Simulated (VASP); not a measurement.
## Ge: single point with PBE

Crystal: Ge.

```
Ge
1.0
    -1.54354    1.54354    1.54354
     1.54354   -1.54354    1.54354
     1.54354    1.54354   -1.54354
Ge
1
Direct
  0.00000 0.00000 0.00000
```

This isn't the form of Ge at room conditions, which is diamond.

* Program: VASP 6.6.1
* Task: single point
* Functional: PBE
* Potentials or basis: VASP PAW PBE potentials, release 64 (Ge_d)
* Cutoff: 500 eV
* k mesh: 16 × 16 × 16, shifted
* Occupations: fermi-dirac, width 0.08 eV
* Spin: no spin polarisation

```yaml
Pressure: 31.5 GPa
Band_gap_on_the_k_mesh: zero (bands 7 and 8 overlap by 15.83 eV)
```

Levels at points of the mesh, in eV from the Fermi level:
```csv
k point,band 3,band 4,band 5,band 6,band 7,band 8,band 9,band 10,band 11,band 12
"(0.03, 0.03, 0.03)",-24.94,-24.78,-24.78,-15.34,10.43,11.42,11.42,15.69,15.69,18.31
```

Run time: 14 s on 1 thread of Intel Xeon 8481C, on a shared host, peak memory 0.14 GiB.

Caveat: the cell stands under pressure.
